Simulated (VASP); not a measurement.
# Hf (P6_3/mmc) in VASP: notebook

Hf is run at these levels: PBEsol; tasks: single point, relaxation of cell and atoms.

Program: VASP 6.6.1. These are calculated values, not measurements. Logs are shortened: lines on timing, memory, paths and dates and some standing lists are left out, and cuts for length are marked.

### Step 1. The cell of the first run

The structure is hexagonal, space group P6_3/mmc (No. 194). The conventional cell has a = 3.158 Å, b = 3.158 Å, c = 5.006 Å, α = 90.00°, β = 90.00°, γ = 120.00°. Within 4.1 Å of Hf (site symmetry -6m2) lie 12 Hf at 3.10 to 3.16 Å.

### Step 2. Single point, PBEsol

File INCAR:

```
SYSTEM = Hf
  PREC = Accurate
  ENCUT = 500
  EDIFF = 1E-6
  ISMEAR = -1
  SIGMA = 0.1
  LREAL = .False.
  LASPH = .True.
  NELM = 120
  ALGO = Normal
  ISIF = 2
  LWAVE = .False.
  LCHARG = .False.
  GGA = PS
  NBANDS = 17
  GGA_COMPAT = .False.
```

File KPOINTS:

```
Automatic mesh
0
Gamma
  12 12 8
  0 0 0
```

File POSCAR:

```
Hf
1.0
    3.1576155119      0.0000000000      0.0000000000
   -1.5788077560      2.7345752487      0.0000000000
    0.0000000000      0.0000000000      5.0064338060
Hf
2
Direct
    0.3333333333      0.6666666667      0.2500000000
    0.6666666667      0.3333333333      0.7500000000
```

Potentials or basis: VASP PAW PBE potentials, release 64 (Hf_pv).

Launch:

```
$ cat potpaw_PBE.64/Hf_pv/POTCAR > POTCAR
$ mpirun -np 1 vasp_std > vasp.out
```

OUTCAR:

```text
SYSTEM = Hf
   PREC = Accurate
   ENCUT = 500
   EDIFF = 1E-6
   ISMEAR = -1
   LREAL = .False.
   LASPH = .True.
   NELM = 120
   ISIF = 2
   GGA = PS

 ion  position               nearest neighbor table
   1  0.333  0.667  0.250-   2 3.10   2 3.10   2 3.10   2 3.10   2 3.10   2 3.10
   2  0.667  0.333  0.750-   1 3.10   1 3.10   1 3.10   1 3.10   1 3.10   1 3.10

  LATTYP: Found a hexagonal cell.
 ALAT       =     3.1576155119
 C/A-ratio  =     1.5855108981

  Lattice vectors:

 A1 = (   3.1576155119,   0.0000000000,   0.0000000000)
 A2 = (  -1.5788077560,   2.7345752487,   0.0000000000)
 A3 = (   0.0000000000,   0.0000000000,   5.0064338060)

Analysis of symmetry for initial positions (statically):
=====================================================================
 Subroutine PRICEL returns:
 Original cell was already a primitive cell.

 Routine SETGRP: Setting up the symmetry group for a
 hexagonal supercell.

 Subroutine GETGRP returns: Found 24 space group operations
 (whereof 12 operations were pure point group operations)
 out of a pool of 24 trial point group operations.

The static configuration has the point symmetry D_3d.
 The point group associated with its full space group is D_6h.

Analysis of symmetry for dynamics (positions and initial velocities):
=====================================================================
 Subroutine PRICEL returns:
 Original cell was already a primitive cell.

 Routine SETGRP: Setting up the symmetry group for a
 hexagonal supercell.

 Subroutine GETGRP returns: Found 24 space group operations
 (whereof 12 operations were pure point group operations)
 out of a pool of 24 trial point group operations.

The dynamic configuration has the point symmetry D_3d.
 The point group associated with its full space group is D_6h.

 Subroutine INISYM returns: Found 24 space group operations
 (whereof 12 operations are pure point group operations),
 and found     1 'primitive' translations

----------------------------------------------------------------------------------------

                                     Primitive cell

  volume of cell :      43.2292

  direct lattice vectors                    reciprocal lattice vectors
     3.157615512  0.000000000  0.000000000     0.316694669  0.182843753  0.000000000
    -1.578807756  2.734575249  0.000000000     0.000000000  0.365687505  0.000000000
     0.000000000  0.000000000  5.006433806     0.000000000  0.000000000  0.199742978

  length of vectors
     3.157615512  3.157615512  5.006433806     0.365687505  0.365687505  0.199742978

  position of ions in fractional coordinates (direct lattice)
     0.333333333  0.666666667  0.250000000
     0.666666667  0.333333333  0.750000000

  ion indices of the primitive-cell ions
   primitive index   ion index
                 1           1
                 2           2

----------------------------------------------------------------------------------------

 KPOINTS: Automatic mesh

Automatic generation of k-mesh.
 Grid dimensions read from file:
 generate k-points for:   12   12    8

 Generating k-lattice:

  Cartesian coordinates                     Fractional coordinates (reciprocal lattice)
     0.026391222  0.015236979  0.000000000     0.083333333  0.000000000  0.000000000
     0.000000000  0.030473959  0.000000000     0.000000000  0.083333333  0.000000000
     0.000000000  0.000000000  0.024967872     0.000000000  0.000000000  0.125000000

  Length of vectors
     0.030473959  0.030473959  0.024967872

  Shift w.r.t. Gamma in fractional coordinates (k-lattice)
     0.000000000  0.000000000  0.000000000

 Subroutine IBZKPT returns following result:
 ===========================================

 Found     95 irreducible k-points:

 Following reciprocal coordinates:
            Coordinates               Weight
  0.000000  0.000000  0.000000      1.000000
  0.083333  0.000000  0.000000      6.000000
  0.166667 -0.000000  0.000000      6.000000
  0.250000  0.000000  0.000000      6.000000
  0.333333 -0.000000  0.000000      6.000000
  0.416667 -0.000000  0.000000      6.000000
[... 16 lines left out ...]
  0.250000  0.000000  0.125000     12.000000
  0.333333 -0.000000  0.125000     12.000000
 [... further k-points ...]
   k-points           NKPTS =     95   k-points in BZ     NKDIM =     95   number of bands    NBANDS=     17
   number of dos      NEDOS =    301   number of ions     NIONS =      2
   total plane-waves  NPLWV =  23040
   dimension x,y,z NGX =    24 NGY =   24 NGZ =   40
   dimension x,y,z NGXF=    48 NGYF=   48 NGZF=   80
   ions per type =               2
   NGX,Y,Z   is equivalent  to a cutoff of  12.64, 12.64, 13.28 a.u.
   NGXF,Y,Z  is equivalent  to a cutoff of  25.27, 25.27, 26.57 a.u.
 SYSTEM =  Hf
   PREC   = accura    normal or accurate (medium, high low for compatibility)
   ISTART =      0    job   : 0-new  1-cont  2-samecut
   ICHARG =      2    charge: 1-file 2-atom 10-const
   ISPIN  =      1    spin polarized calculation?
   LNONCOLLINEAR =      F non collinear calculations
   LSORBIT =      F    spin-orbit coupling
   LASPH  =      T    aspherical Exc in radial PAW
   ENCUT  =  500.0 eV  36.75 Ry    6.06 a.u.   5.76  5.76  9.13*2*pi/ulx,y,z
   NELM   =    120;   NELMIN=  2; NELMDL= -5     # of ELM steps
   EDIFF  = 0.1E-05   stopping-criterion for ELM
   LREAL  =      F    real-space projection
   EDIFFG = 0.1E-04   stopping-criterion for IOM
   NSW    =      0    number of steps for IOM
   IBRION =     -1    ionic relax: 0-MD 1-quasi-New 2-CG
   NFREE  =      0    steps in history (QN), initial steepest desc. (CG)
   ISIF   =      2    stress and relaxation
   ISYM   =      2    0-nonsym 1-usesym 2-fastsym
   POTIM  = 0.5000    time-step for ionic-motion
   TEBEG  =    0.0;   TEEND  =   0.0 temperature during run
   PSTRESS=    0.0 pullay stress
   NELECT =      20.0000    total number of electrons
   NUPDOWN=      -1.0000    fix difference up-down
   EMIN   =  10.00;   EMAX   =-10.00  energy-range for DOS
   EFERMI =   0.00;   METHOD = LEGACY
   ISMEAR =    -1;   SIGMA  =   0.10  broadening in eV -4-tet -1-fermi 0-gaus
   EFERMI_NEDOS =   21; number of points for ismear=-14 and -15
   IALGO  =     38    algorithm
   IMIX   =      4    mixing-type and parameters
     AMIX     =   0.40;   BMIX     =  1.00
     AMIX_MAG =   1.60;   BMIX_MAG =  1.00
  volume/ion in A,a.u.               =      21.61       145.86
  Fermi-wavevector in a.u.,A,eV,Ry     =   1.266171  2.392716 21.812704  1.603189
  Thomas-Fermi vector in A             =   2.399386
   LORBIT       =      0    0 simple, 1 ext, 2 COOP (PROOUT), +10 PAW based schemes
   GGA     = PS    functional components
   LHFCALC =     F    Hartree Fock is set to
   AEXX    =    0.0000 exact exchange contribution
   IVDW    =     0    specifies the selected vdW correction
   LEPSILON=     F    determine dielectric tensor
   LRPA    =     F    only Hartree local field effects (RPA)
 non-spin polarized calculation
  energy-cutoff  :      500.00
  volume of cell :       43.23
 maximum number of plane-waves:      1124
 NGX is ok and might be reduce to    24

 number of electron      19.9999996 magnetization

 Free energy of the ion-electron system (eV)
  ---------------------------------------------------
  ext. energy  EPLUGINS =         0.00000000
  ---------------------------------------------------
  free energy    TOTEN  =       -21.03200480 eV

  energy without entropy =      -20.97589580  energy(sigma->0) =      -21.00395030

 E-fermi :   4.9830     XC(G=0): -11.5495

 val. band max:        4.9733160988   @ k =   0.1667  -0.0000   0.1250
 cond. band min:       5.0441196675   @ k =   0.1667  -0.0000   0.3750
 fundamental gap:      0.0708035687
 Fermi energy:         4.9830462229

 k-point     1 :       0.0000    0.0000    0.0000
  band No.  band energies     occupation
      1     -26.0020      2.00000
      2     -25.1692      2.00000
      3     -25.1692      2.00000
      4     -25.0273      2.00000
      5     -25.0273      2.00000
      6     -25.0263      2.00000
[... 9 lines left out ...]
     16       7.7090      0.00000
     17      10.5183      0.00000

 k-point     2 :       0.0833    0.0000    0.0000
  band No.  band energies     occupation
      1     -25.9817      2.00000
      2     -25.2130      2.00000
      3     -25.1838      2.00000
      4     -25.0735      2.00000
      5     -25.0355      2.00000
      6     -25.0331      2.00000
[... 9 lines left out ...]
     16       7.5014      0.00000
     17      10.6881      0.00000

 k-point     3 :       0.1667   -0.0000    0.0000
  band No.  band energies     occupation
      1     -25.9237      2.00000
      2     -25.3327      2.00000
      3     -25.2224      2.00000
      4     -25.1964      2.00000
      5     -25.0633      2.00000
      6     -25.0502      2.00000
[... 9 lines left out ...]
     16       7.8016      0.00000
     17      11.0375      0.00000

 k-point     4 :       0.2500    0.0000    0.0000
  band No.  band energies     occupation
      1     -25.8359      2.00000
      2     -25.4961      2.00000
      3     -25.3565      2.00000
      4     -25.2727      2.00000
      5     -25.1095      2.00000
      6     -25.0753      2.00000
[... 9 lines left out ...]
     16       8.7027      0.00000
     17      11.3577      0.00000
[... 343 lines left out ...]
      1     -25.8979      2.00000
      2     -25.3233      2.00000
      3     -25.2260      2.00000
      4     -25.2159      2.00000
      5     -25.0725      2.00000
      6     -25.0568      2.00000
[... 9 lines left out ...]
     16       7.8311      0.00000
     17      11.0204      0.00000

 k-point    23 :       0.2500    0.0000    0.1250
  band No.  band energies     occupation
      1     -25.8258      2.00000
      2     -25.4780      2.00000
      3     -25.3823      2.00000
      4     -25.2653      2.00000
      5     -25.1133      2.00000
      6     -25.0829      2.00000
[... 9 lines left out ...]
     16       8.6340      0.00000
     17      11.2771      0.00000

 k-point    24 :       0.3333   -0.0000    0.1250
  band No.  band energies     occupation
      1     -25.7744      2.00000
      2     -25.6021      2.00000
      3     -25.5259      2.00000
      4     -25.3129      2.00000
      5     -25.1677      2.00000
      6     -25.1103      2.00000
[... 9 lines left out ...]
     16       9.6856      0.00000
     17      11.4490      0.00000

 [... further k-points ...]

------------------------ aborting loop because EDIFF is reached ----------------------------------------

  FORCE on cell =-STRESS in cart. coord.  units (eV):
  Direction    XX          YY          ZZ          XY          YZ          ZX
  --------------------------------------------------------------------------------------
  -------------------------------------------------------------------------------------
  Total       -0.0872831     -0.0872831     -0.1134474      0.0000000      0.0000000     -0.0000000
  in kB       -3.2349167     -3.2349167     -4.2046291      0.0000000      0.0000000     -0.0000000
  external PRESSURE =      -3.5581542 kB  Pullay stress =       0.0000000 kB

 VOLUME and BASIS-vectors are now :
 -----------------------------------------------------------------------------
  energy-cutoff  :      500.00
  volume of cell :       43.23
      direct lattice vectors                 reciprocal lattice vectors
     3.157615512  0.000000000  0.000000000     0.316694669  0.182843753  0.000000000
    -1.578807756  2.734575249  0.000000000     0.000000000  0.365687505  0.000000000
     0.000000000  0.000000000  5.006433806     0.000000000  0.000000000  0.199742978

 POSITION                                       TOTAL-FORCE (eV/Angst)
 -----------------------------------------------------------------------------------
     -0.00000      1.82305      1.25161        -0.000000     -0.000000      0.000000
      1.57881      0.91153      3.75483         0.000000      0.000000      0.000000
 -----------------------------------------------------------------------------------
    total drift:                                0.000000     -0.000000      0.000000

  FREE ENERGIE OF THE ION-ELECTRON SYSTEM (eV)
  ---------------------------------------------------
  free  energy   TOTEN  =       -21.0320048036 eV

  energy  without entropy=      -20.9758958029  energy(sigma->0) =      -21.00395030
```

Run time: 20 s. Hardware: 1 thread of Intel Xeon (Emerald Rapids), shared host; peak memory 0.2 GiB.

Results:

```
Free energy            : -21.0320 eV
Pressure               : -0.4 GPa
Band gap on the k mesh : zero (bands 10 and 11 overlap by 1.42 eV)
```

Caveat: the PAW data sets were made with another functional, which shifts forces and pressure a little; spin-orbit coupling is left out, which moves the levels of the heavy elements.

### Step 3. Relaxation of cell and atoms, PBEsol

This run uses another cell than the first one, of 22.38 Å³/atom.

File INCAR:

```
PREC     = Accurate       # precision mode
ENCUT    = 500            # plane-wave cutoff, eV
EDIFF    = 1E-7           # SCF threshold, eV
ISMEAR   = -1             # smearing method
SIGMA    = 0.1            # smearing width, eV
LREAL    = False          # projectors in reciprocal space
LASPH    = True           # aspherical terms in the spheres
NELM     = 120            # most SCF steps
ALGO     = Normal         # electronic algorithm
ISIF     = 3              # what is computed and relaxed
LWAVE    = False          # write WAVECAR
LCHARG   = False          # write CHGCAR
GGA      = PS             # functional
IBRION   = 2              # ionic algorithm
NSW      = 100            # ionic steps
EDIFFG   = -0.002         # ionic threshold
GGA_COMPAT= False        
NELMIN   = 4
```

File KPOINTS:

```
Automatic mesh
0
Gamma
  12 12 8
```

File POSCAR:

```
Hf
1.0
    3.1967000000      0.0000000000      0.0000000000
   -1.5983500000      2.7684234083      0.0000000000
    0.0000000000      0.0000000000      5.0578000000
Hf
2
Direct
    0.3333333333      0.6666666667      0.2500000000
    0.6666666667      0.3333333333      0.7500000000
```

Potentials or basis: VASP PAW PBE potentials, release 64 (Hf_pv).

Launch:

```
$ cat potpaw_PBE.64/Hf_pv/POTCAR > POTCAR
$ mpirun -np 1 vasp_std > vasp.out
```

Wall time 89 s (1 thread of Intel Xeon (Emerald Rapids), shared host); peak memory 0.2 GiB.

The run converged. Its results:

```yaml
Free_energy: -21.0325 eV
Relaxed_volume: 21.54 Å³/atom
Relaxed_cell: a = 3.155 Å, b = 3.155 Å, c = 4.999 Å, α = 90.00°, β = 90.00°, γ = 120.00°
Space_group_after_relaxing_to_0.1_Å: P6_3/mmc (No. 194)
Energy_gained_by_relaxing: 11.0 meV/atom
Ionic_steps: 8
Pressure_after_relaxing: 0.0 GPa
Band_gap_on_the_k_mesh: zero (bands 10 and 11 overlap by 1.42 eV)
```

The path:
```tsv
step	energy change (eV)	largest force (eV/Å)	pressure (GPa)	volume (Å³)
1	0.0000	0.0000	-4.09	44.76
2	0.0112	0.0000	5.69	41.16
3	-0.0219	0.0000	-0.04	43.11
4	-0.0219	0.0000	0.05	43.07
5	-0.0219	0.0000	0.05	43.07
6	-0.0219	0.0000	0.05	43.07
7	-0.0219	0.0000	-0.05	43.11
8	-0.0219	0.0000	0.00	43.09
```

Final structure:
```xyz
2
Lattice="3.1548 0.0000 0.0000 -1.5774 2.7321 0.0000 0.0000 0.0000 4.9993" Properties=species:S:1:pos:R:3 pbc="T T T"
Hf    0.0000    1.8214    1.2498
Hf    1.5774    0.9107    3.7495
```

Levels at points of the mesh, in eV from the Fermi level:
| k point | band 6 | band 7 | band 8 | band 9 | band 10 | band 11 | band 12 | band 13 | band 14 |
| --- | --- | --- | --- | --- | --- | --- | --- | --- | --- |
| (0.00, 0.00, 0.00) | -30.00 | -7.50 | -3.83 | 0.81 | 1.19 | 1.19 | 1.47 | 2.05 | 2.05 |
| (0.50, 0.00, 0.00) | -30.10 | -3.41 | -2.88 | -2.34 | -0.70 | 0.79 | 0.92 | 1.75 | 6.17 |
| (0.00, 0.00, 0.50) | -30.07 | -5.46 | -5.46 | 0.14 | 0.14 | 1.08 | 1.08 | 1.08 | 1.08 |
| (0.50, 0.00, 0.50) | -30.22 | -3.52 | -3.52 | -1.04 | -1.04 | 1.34 | 1.34 | 2.74 | 2.74 |

Caveat: the PAW data sets were made with another functional, which shifts forces and pressure a little; spin-orbit coupling is left out, which moves the levels of the heavy elements.

The gap in the log of VASP goes by the Fermi energy; the results here count the filled bands.